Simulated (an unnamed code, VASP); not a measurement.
## One calculation of CuAu, two programs

File INCAR:

```
PREC     = Accurate       # precision mode
ENCUT    = 600            # plane-wave cutoff, eV
EDIFF    = 1E-6           # SCF threshold, eV
ISMEAR   = -1             # smearing method
SIGMA    = 0.05           # smearing width, eV
LREAL    = False          # projectors in reciprocal space
LASPH    = True           # aspherical terms in the spheres
NELM     = 60             # most SCF steps
ALGO     = Fast           # electronic algorithm
ISIF     = 3              # what is computed and relaxed
LWAVE    = False          # write WAVECAR
LCHARG   = False          # write CHGCAR
GGA      = B5             # functional
ALDAX    = 1.0          
AGGAX    = 1.0          
AGGAC    = 1.0          
ALDAC    = 0.0          
IBRION   = 2              # ionic algorithm
NSW      = 60             # ionic steps
EDIFFG   = -0.01          # ionic threshold
```

KPOINTS

```
Automatic mesh
0
Gamma
  11 11 11
```

POSCAR

```
CuAu
1.0
    1.4430568479      0.8331492596      4.2561707609
   -1.4430568479      0.8331492596      4.2561707609
    0.0000000000     -1.6662985192      4.2561707609
Au Cu
1 1
Direct
    0.0000000000      0.0000000000      0.0000000000
    0.5000000000      0.5000000000      0.5000000000
```

Contents of input.yaml:

```yaml
crystal:
  lattice:
    - [1.4430568479, 0.8331492596, 4.2561707609]
    - [-1.4430568479, 0.8331492596, 4.2561707609]
    - [0.0, -1.6662985192, 4.2561707609]
  atoms:
    - { symbol: Au, position: [0.0, 0.0, 0.0] }
    - { symbol: Cu, position: [0.5, 0.5, 0.5] }
hamiltonian:
  xc: blyp
  pseudopotentials: { kind: paw }
kpoints:
  mp_grid: { grid: [11, 11, 11] }
scf:
  occupations: { method: fermi_dirac, width: 0.05 }
output:
  forces: true
  stress: true
  eigenvalues: true
relax:
  f_tol: 0.01
  max_steps: 40
  cell: { stress_tol: 0.05 }
```

Alike in both runs: task relaxation of cell and atoms; functional BLYP; k mesh 11 × 11 × 11; occupations fermi-dirac, width 0.05 eV; no spin polarisation.

```csv
,VASP,unnamed code
version,VASP 6.6.1,unnamed code
potentials or method,"VASP PAW PBE potentials, release 64 (Au, Cu)",unnamed-code PAW
plane-wave cutoff (eV),600,420
valence electrons in the cell,22,38
```

|  | VASP | unnamed code | unnamed code less VASP |
| --- | --- | --- | --- |
| gap on the k mesh at the Fermi level, each at its own relaxed structure (eV) | none | none | - |
| relaxed volume (Å³/atom) | 16.64 | 16.56 | -0.086 |
| relaxed length of the cell vector where the two differ most in proportion (Å) | 4.547 | 4.542 | -0.0051 |

VASP's potentials were made for PBE, not for BLYP. A gap of «none» marks a metal or a gap that the smearing closes. VASP's potentials hold 22 valence electrons a cell and the unnamed code's 38, so a difference there can come from the potentials and not from the codes.

Spin-orbit coupling is off throughout. Noted on the unnamed code's run: the plane-wave basis is chosen anew once the cell has moved, so the energies of steps on either side of that aren't comparable.

How long it took:

- unnamed code: 26 s of wall time on 2 threads of an Arm Neoverse V1, started by `dft run input.yaml --threads 2 --pin off --max-ram 5632MiB --backend cpu --events-out ev --progress --plain --runs-dir out`.

Each time is that of a single run on a host shared with other jobs, which can slow it. The unnamed code's time covers its whole relaxation, of 7 steps. The unnamed code was a development build. These times show the scale of the cost.
